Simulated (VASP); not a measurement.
# La2O3 (P-3m1) in VASP: notebook

Runs on La2O3. Level: PBE+D3(BJ). Tasks: single point.

All numbers are computed with VASP 6.6.1; they aren't measurements. Logs are shortened: lines on timing, memory, paths and dates and some standing lists are left out, and cuts for length are marked.

**1. The cell of the first run**

Symmetry: P-3m1, No. 164, trigonal system. The conventional cell has a = 3.923 Å, b = 3.923 Å, c = 6.101 Å, α = 90.00°, β = 90.00°, γ = 120.00°. La (site symmetry 3m) has 7 O at 2.36 to 2.72 Å within 3.1 Å. Within 3.6 Å of O (site symmetry -3m) lie 6 La at 2.72 Å and 6 O at 3.13 Å. O (site symmetry 3m) has 4 La at 2.36 to 2.44 Å and 6 O at 2.88 to 3.13 Å within 3.2 Å.

**2. Single point, PBE+D3(BJ)**

INCAR reads:

```
SYSTEM = La2O3
PREC     = Accurate       ! precision mode
ENCUT    = 600            ! plane-wave cutoff, eV
EDIFF    = 1E-6           ! SCF threshold, eV
ISMEAR   = 0              ! smearing method
SIGMA    = 0.02           ! smearing width, eV
LREAL    = .False.        ! projectors in reciprocal space
LASPH    = .True.         ! aspherical terms in the spheres
NELM     = 200            ! most SCF steps
ALGO     = Normal         ! electronic algorithm
ISIF     = 2              ! what is computed and relaxed
LWAVE    = .False.        ! write WAVECAR
LCHARG   = .False.        ! write CHGCAR
GGA      = PE             ! functional
IVDW     = 12             ! dispersion correction
NBANDS   = 28             ! bands
GGA_COMPAT= .False.      
LMAXMIX  = 6              ! l up to which the mixer works
```

KPOINTS reads:

```
regular mesh
0
Gamma
  9 9 4
  0 0 0
```

POSCAR reads:

```
La2O3
1.0
    3.9227627620      0.0000000000      0.0000000000
   -1.9613813810      3.3972122049      0.0000000000
    0.0000000000      0.0000000000      6.1006274463
La O
2 3
Direct
    0.3333333333      0.6666666667      0.2457362325
    0.6666666667      0.3333333333      0.7542637675
    0.0000000000      0.0000000000      0.0000000000
    0.3333333333      0.6666666667      0.6461300070
    0.6666666667      0.3333333333      0.3538699930
```

Potentials or basis: VASP PAW PBE potentials, release 64 (La, O).

Command:

```console
cat potpaw_PBE.64/La/POTCAR potpaw_PBE.64/O/POTCAR > POTCAR
mpirun -np 1 vasp_std > vasp.out
```

OUTCAR:

```text
SYSTEM = La2O3
   PREC = Accurate
   ENCUT = 600
   EDIFF = 1E-6
   ISMEAR = 0
   LREAL = .False.
   LASPH = .True.
   NELM = 200
   ISIF = 2
   GGA = PE
   IVDW = 12
 IVDW          = 12

 ion  position               nearest neighbor table
   1  0.333  0.667  0.246-   5 2.36   5 2.36   5 2.36   4 2.44   3 2.72   3 2.72   3 2.72
   2  0.667  0.333  0.754-   4 2.36   4 2.36   4 2.36   5 2.44   3 2.72   3 2.72   3 2.72
   3  0.000  0.000  0.000-   1 2.72   2 2.72   1 2.72   2 2.72   2 2.72   1 2.72
   4  0.333  0.667  0.646-   2 2.36   2 2.36   2 2.36   1 2.44
   5  0.667  0.333  0.354-   1 2.36   1 2.36   1 2.36   2 2.44

  LATTYP: Found a hexagonal cell.
 ALAT       =     3.9227627620
 C/A-ratio  =     1.5551864378

  Lattice vectors:

 A1 = (   3.9227627620,   0.0000000000,   0.0000000000)
 A2 = (  -1.9613813810,   3.3972122049,   0.0000000000)
 A3 = (   0.0000000000,   0.0000000000,   6.1006274463)

Analysis of symmetry for initial positions (statically):
=====================================================================
 Subroutine PRICEL returns:
 Original cell was already a primitive cell.

 Routine SETGRP: Setting up the symmetry group for a
 hexagonal supercell.

 Subroutine GETGRP returns: Found 12 space group operations
 (whereof 12 operations were pure point group operations)
 out of a pool of 24 trial point group operations.

The static configuration has the point symmetry D_3d.

Analysis of symmetry for dynamics (positions and initial velocities):
=====================================================================
 Subroutine PRICEL returns:
 Original cell was already a primitive cell.

 Routine SETGRP: Setting up the symmetry group for a
 hexagonal supercell.

 Subroutine GETGRP returns: Found 12 space group operations
 (whereof 12 operations were pure point group operations)
 out of a pool of 24 trial point group operations.

The dynamic configuration has the point symmetry D_3d.

 Subroutine INISYM returns: Found 12 space group operations
 (whereof 12 operations are pure point group operations),
 and found     1 'primitive' translations

----------------------------------------------------------------------------------------

                                     Primitive cell

  volume of cell :      81.2998

  direct lattice vectors                    reciprocal lattice vectors
     3.922762762  0.000000000  0.000000000     0.254922375  0.147179502  0.000000000
    -1.961381381  3.397212205  0.000000000     0.000000000  0.294359004  0.000000000
     0.000000000  0.000000000  6.100627446     0.000000000  0.000000000  0.163917566

  length of vectors
     3.922762762  3.922762762  6.100627446     0.294359004  0.294359004  0.163917566

  position of ions in fractional coordinates (direct lattice)
     0.333333333  0.666666667  0.245736233
     0.666666667  0.333333333  0.754263767
     0.000000000  0.000000000  0.000000000
     0.333333333  0.666666667  0.646130007
     0.666666667  0.333333333  0.353869993

  ion indices of the primitive-cell ions
   primitive index   ion index
                 1           1
                 2           2
                 3           3
                 4           4
                 5           5

----------------------------------------------------------------------------------------

 KPOINTS: regular mesh

Automatic generation of k-mesh.
 Grid dimensions read from file:
 generate k-points for:    9    9    4

 Generating k-lattice:

  Cartesian coordinates                     Fractional coordinates (reciprocal lattice)
     0.028324708  0.016353278  0.000000000     0.111111111 -0.000000000  0.000000000
     0.000000000  0.032706556  0.000000000     0.000000000  0.111111111  0.000000000
     0.000000000  0.000000000  0.040979391     0.000000000  0.000000000  0.250000000

  Length of vectors
     0.032706556  0.032706556  0.040979391

  Shift w.r.t. Gamma in fractional coordinates (k-lattice)
     0.000000000  0.000000000  0.000000000

 Subroutine IBZKPT returns following result:
 ===========================================

 Found     43 irreducible k-points:

 Following reciprocal coordinates:
            Coordinates               Weight
  0.000000  0.000000  0.000000      1.000000
  0.111111  0.000000  0.000000      6.000000
  0.222222 -0.000000  0.000000      6.000000
  0.333333 -0.000000  0.000000      6.000000
  0.444444 -0.000000  0.000000      6.000000
  0.111111  0.111111  0.000000      6.000000
[... 16 lines left out ...]
  0.222222  0.111111  0.250000     12.000000
 -0.111111  0.333333  0.250000     12.000000
 [... further k-points ...]
   k-points           NKPTS =     43   k-points in BZ     NKDIM =     43   number of bands    NBANDS=     28
   number of dos      NEDOS =    301   number of ions     NIONS =      5
   total plane-waves  NPLWV =  51200
   dimension x,y,z NGX =    32 NGY =   32 NGZ =   50
   dimension x,y,z NGXF=    64 NGYF=   64 NGZF=  100
   ions per type =               2   3
   NGX,Y,Z   is equivalent  to a cutoff of  13.56, 13.56, 13.63 a.u.
   NGXF,Y,Z  is equivalent  to a cutoff of  27.12, 27.12, 27.25 a.u.
 SYSTEM =  La2O3
   PREC   = accura    normal or accurate (medium, high low for compatibility)
   ISTART =      0    job   : 0-new  1-cont  2-samecut
   ICHARG =      2    charge: 1-file 2-atom 10-const
   ISPIN  =      1    spin polarized calculation?
   LNONCOLLINEAR =      F non collinear calculations
   LSORBIT =      F    spin-orbit coupling
   LASPH  =      T    aspherical Exc in radial PAW
   ENCUT  =  600.0 eV  44.10 Ry    6.64 a.u.   7.83  7.83 12.18*2*pi/ulx,y,z
   NELM   =    200;   NELMIN=  2; NELMDL= -5     # of ELM steps
   EDIFF  = 0.1E-05   stopping-criterion for ELM
   LREAL  =      F    real-space projection
   EDIFFG = 0.1E-04   stopping-criterion for IOM
   NSW    =      0    number of steps for IOM
   IBRION =     -1    ionic relax: 0-MD 1-quasi-New 2-CG
   NFREE  =      0    steps in history (QN), initial steepest desc. (CG)
   ISIF   =      2    stress and relaxation
   ISYM   =      2    0-nonsym 1-usesym 2-fastsym
   POTIM  = 0.5000    time-step for ionic-motion
   TEBEG  =    0.0;   TEEND  =   0.0 temperature during run
   PSTRESS=    0.0 pullay stress
   NELECT =      40.0000    total number of electrons
   NUPDOWN=      -1.0000    fix difference up-down
   EMIN   =  10.00;   EMAX   =-10.00  energy-range for DOS
   EFERMI =   0.00;   METHOD = LEGACY
   ISMEAR =     0;   SIGMA  =   0.02  broadening in eV -4-tet -1-fermi 0-gaus
   EFERMI_NEDOS =   21; number of points for ismear=-14 and -15
   IALGO  =     38    algorithm
   IMIX   =      4    mixing-type and parameters
     AMIX     =   0.40;   BMIX     =  1.00
     AMIX_MAG =   1.60;   BMIX_MAG =  1.00
  volume/ion in A,a.u.               =      16.26       109.73
  Fermi-wavevector in a.u.,A,eV,Ry     =   1.292404  2.442290 22.725935  1.670309
  Thomas-Fermi vector in A             =   2.424114
   LORBIT       =      0    0 simple, 1 ext, 2 COOP (PROOUT), +10 PAW based schemes
   GGA     = PE    functional components
   LHFCALC =     F    Hartree Fock is set to
   AEXX    =    0.0000 exact exchange contribution
   IVDW    =    12    specifies the selected vdW correction
   LEPSILON=     F    determine dielectric tensor
   LRPA    =     F    only Hartree local field effects (RPA)
 non-spin polarized calculation
 Gauss-broadening in eV      SIGMA  =   0.02
  energy-cutoff  :      600.00
  volume of cell :       81.30
 maximum number of plane-waves:      2744
   NGX = 15   NGY = 15   NGZ = 25

 number of electron      40.0000000 magnetization

 Free energy of the ion-electron system (eV)
  ---------------------------------------------------
  ext. energy  EPLUGINS =         0.00000000
  ---------------------------------------------------
  free energy    TOTEN  =       -41.81896768 eV

  energy without entropy =      -41.81896768  energy(sigma->0) =      -41.81896768

 E-fermi :   6.1902     XC(G=0): -10.5021

 val. band max:        6.0208882757   @ k =   0.4444  -0.0000   0.5000
 cond. band min:       9.9152336230   @ k =   0.3333   0.3333   0.0000
 fundamental gap:      3.8943453473
 Fermi energy:         6.1901678238

 k-point     1 :       0.0000    0.0000    0.0000
  band No.  band energies     occupation
      1     -23.7681      2.00000
      2     -23.5180      2.00000
      3     -10.9204      2.00000
      4      -9.6593      2.00000
      5      -9.2239      2.00000
      6      -7.2302      2.00000
[... 20 lines left out ...]
     27      11.4378      0.00000
     28      11.6534      0.00000

 k-point     2 :       0.1111    0.0000    0.0000
  band No.  band energies     occupation
      1     -23.7462      2.00000
      2     -23.5089      2.00000
      3     -10.9168      2.00000
      4      -9.8916      2.00000
      5      -9.3981      2.00000
      6      -7.2816      2.00000
[... 20 lines left out ...]
     27      11.5259      0.00000
     28      11.6802      0.00000

 k-point     3 :       0.2222   -0.0000    0.0000
  band No.  band energies     occupation
      1     -23.6882      2.00000
      2     -23.4879      2.00000
      3     -10.9658      2.00000
      4     -10.3843      2.00000
      5      -9.6165      2.00000
      6      -7.3997      2.00000
[... 20 lines left out ...]
     27      11.5620      0.00000
     28      11.6178      0.00000

 k-point     4 :       0.3333   -0.0000    0.0000
  band No.  band energies     occupation
      1     -23.6148      2.00000
      2     -23.4697      2.00000
      3     -11.1159      2.00000
      4     -10.8598      2.00000
      5      -9.5741      2.00000
      6      -7.5210      2.00000
[... 578 lines left out ...]
     27      11.4581      0.00000
     28      11.6208      0.00000

 k-point    23 :       0.2222    0.1111    0.2500
  band No.  band energies     occupation
      1     -23.6163      2.00000
      2     -23.4990      2.00000
      3     -11.1022      2.00000
      4     -10.6918      2.00000
      5      -9.6002      2.00000
      6      -7.5104      2.00000
[... 20 lines left out ...]
     27      11.4765      0.00000
     28      11.5800      0.00000

 k-point    24 :      -0.1111    0.3333    0.2500
  band No.  band energies     occupation
      1     -23.6168      2.00000
      2     -23.4985      2.00000
      3     -11.1021      2.00000
      4     -10.7507      2.00000
      5      -9.4485      2.00000
      6      -7.5648      2.00000
[... 20 lines left out ...]
     27      11.4708      0.00000
     28      11.5650      0.00000

 [... further k-points ...]

------------------------ aborting loop because EDIFF is reached ----------------------------------------

 Edisp (eV)   -1.30112

 E8    (eV) :    -0.6328

  FORCE on cell =-STRESS in cart. coord.  units (eV):
  Direction    XX          YY          ZZ          XY          YZ          ZX
  --------------------------------------------------------------------------------------
  -------------------------------------------------------------------------------------
  Total      -0.24479    -0.24479    -0.20506     0.00000     0.00000     0.00000
  in kB      -4.82418    -4.82418    -4.04110     0.00000     0.00000     0.00000
  external pressure =       -4.56 kB  Pullay stress =        0.00 kB

 VOLUME and BASIS-vectors are now :
 -----------------------------------------------------------------------------
  energy-cutoff  :      600.00
  volume of cell :       81.30
      direct lattice vectors                 reciprocal lattice vectors
     3.922762762  0.000000000  0.000000000     0.254922375  0.147179502  0.000000000
    -1.961381381  3.397212205  0.000000000     0.000000000  0.294359004  0.000000000
     0.000000000  0.000000000  6.100627446     0.000000000  0.000000000  0.163917566

 POSITION                                       TOTAL-FORCE (eV/Angst)
 -----------------------------------------------------------------------------------
     -0.00000      2.26481      1.49915        -0.000000     -0.000000      0.017147
      1.96138      1.13240      4.60148        -0.000000      0.000000     -0.017147
      0.00000      0.00000      0.00000         0.000000      0.000000      0.000000
     -0.00000      2.26481      3.94180         0.000000      0.000000      0.004648
      1.96138      1.13240      2.15883         0.000000     -0.000000     -0.004648
 -----------------------------------------------------------------------------------
    total drift:                               -0.000000      0.000000      0.000000

  FREE ENERGIE OF THE ION-ELECTRON SYSTEM (eV)
  ---------------------------------------------------
  free  energy   TOTEN  =       -43.1200864557 eV

  energy  without entropy=      -43.1200864557  energy(sigma->0) =      -43.12008646
```

It took 2.3 min on 1 thread of Intel Xeon 8481C, shared host; peak memory 0.3 GiB.

What came out:

```yaml
Free_energy: -43.1201 eV
Pressure: -0.5 GPa
Largest_force: 0.017 eV/Å
Band_gap_on_the_k_mesh: 3.89 eV (least direct gap 3.98 eV)
Dispersion_energy_per_atom: -0.260 eV
```

Forces on the atoms (eV/Å):
```
La   0.000  0.000  0.017
La   0.000  0.000 -0.017
O    0.000  0.000  0.000
O    0.000  0.000  0.005
O    0.000  0.000 -0.005
```

Stress tensor (GPa, compression positive):
```
-0.48  0.00  0.00
 0.00 -0.48  0.00
 0.00  0.00 -0.40
```

Levels at points of the mesh, in eV from the valence-band top:
| k point | band 17 | band 18 | band 19 | band 20 | band 21 | band 22 | band 23 | band 24 |
| --- | --- | --- | --- | --- | --- | --- | --- | --- |
| (0.00, 0.00, 0.00) | -1.66 | -0.37 | -0.37 | -0.10 | 4.36 | 4.62 | 4.62 | 5.22 |
| (0.00, 0.00, 0.50) | -0.99 | -0.78 | -0.28 | -0.28 | 4.74 | 4.75 | 4.75 | 5.01 |

Caveat: spin-orbit coupling is left out, which moves the levels of the heavy elements. A k mesh can miss the band edges.

**3. Single point, PBE+D3(BJ)**

INCAR reads:

```
ALGO = Normal
EDIFF = 1E-6
ENCUT = 600
GGA = PE
GGA_COMPAT = F
ISIF = 2
ISMEAR = 0
IVDW = 12
LASPH = T
LCHARG = F
LMAXMIX = 6
LREAL = F
LWAVE = F
NBANDS = 28
NELM = 200
PREC = Accurate
SIGMA = 0.02
```

KPOINTS reads:

```
k-points
0
Gamma
  9 9 4
```

POSCAR is that of step 2.

Potentials or basis: VASP PAW PBE potentials, release 64 (La, O).

Command:

```console
cat potpaw_PBE.64/La/POTCAR potpaw_PBE.64/O/POTCAR > POTCAR
mpirun -np 1 vasp_std > vasp.out
```

It took 2 min on 1 thread of Intel Xeon 8481C, shared host; peak memory 0.3 GiB.

Results (log left out):

- Free energy: -43.1201 eV
- Pressure: -0.5 GPa
- Largest force: 0.017 eV/Å
- Band gap on the k mesh: 3.89 eV (least direct gap 3.98 eV)
- Dispersion energy per atom: -0.260 eV

Forces in eV/Å, atoms in the order of the input:
```
La   0.000  0.000  0.017
La   0.000  0.000 -0.017
O    0.000  0.000  0.000
O    0.000  0.000  0.005
O    0.000  0.000 -0.005
```

Stress tensor (GPa, compression positive):
```
-0.48  0.00  0.00
 0.00 -0.48  0.00
 0.00  0.00 -0.40
```

Levels at points of the mesh, in eV from the valence-band top:
```csv
k point,band 16,band 17,band 18,band 19,band 20,band 21,band 22,band 23,band 24,band 25
"(0.00, 0.00, 0.00)",-2.07,-1.66,-0.37,-0.37,-0.10,4.36,4.62,4.62,5.22,5.42
"(0.00, 0.00, 0.50)",-1.88,-0.99,-0.78,-0.28,-0.28,4.74,4.75,4.75,5.01,5.43
```

Caveat: spin-orbit coupling is left out, which moves the levels of the heavy elements. A k mesh can miss the band edges.
